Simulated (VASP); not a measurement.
Wanted: the native input for a VASP 6.6.1 run.

```
Task                   : relaxation of cell and atoms
Functional             : PBEsol
Potentials or basis    : VASP PAW PBE potentials, release 64 (Fe)
Cutoff                 : 600 eV
k mesh                 : 11 × 11 × 11
Occupations            : fermi-dirac, width 0.1 eV
Spin                   : no spin polarisation
Dipole correction      : no
Further INCAR settings : ALGO = Normal; EDIFF = 1e-06; IBRION = 2; EDIFFG = -0.01; NSW = 80; ISIF = 3
```

The structure of Fe lies in POSCAR:

```
Fe
1.0
    0.0000000000      2.5145090540      2.5145090540
    2.5145090540      0.0000000000      2.5145090540
    2.5145090540      2.5145090540      0.0000000000
Fe
2
Direct
    0.1250000000      0.1250000000      0.1250000000
    0.8750000000      0.8750000000      0.8750000000
```

The input as run:

INCAR

```
PREC = Accurate
ENCUT = 600
EDIFF = 1E-6
ISMEAR = -1
SIGMA = 0.1
LREAL = False
LASPH = True
NELM = 60
ALGO = Normal
ISIF = 3
LWAVE = False
LCHARG = False
GGA = PS
IBRION = 2
NSW = 80
EDIFFG = -0.01
```

KPOINTS

```
Automatic mesh
0
Gamma
  11 11 11
```

Potentials or basis: VASP PAW PBE potentials, release 64 (Fe).

Command:

```bash
$ cat potpaw_PBE.64/Fe/POTCAR > POTCAR
$ mpirun -np 1 vasp_std > vasp.out
```

Results of the run:

```yaml
Relaxed_volume: 13.74 Å³/atom
Relaxed_cell: a = 3.387 Å, b = 3.387 Å, c = 3.387 Å, α = 60.00°, β = 60.00°, γ = 60.00°
Space_group_after_relaxing_to_0.05_Å: Fd-3m (No. 227)
Energy_gained_by_relaxing: 139.0 meV/atom
Ionic_steps: 4
Pressure_after_relaxing: 0.0 GPa
Band_gap_on_the_k_mesh: zero (band 8 reaches 4.15 eV, above the bottom of band 9 at 3.44 eV)
```

Caveat: the PAW data sets were made with another functional, which shifts forces and pressure a little; the run has no spin polarisation.

Run time: 48 s on 1 thread of AMD EPYC 9R14 (Zen 4) (shared host), peak memory 0.14 GiB.
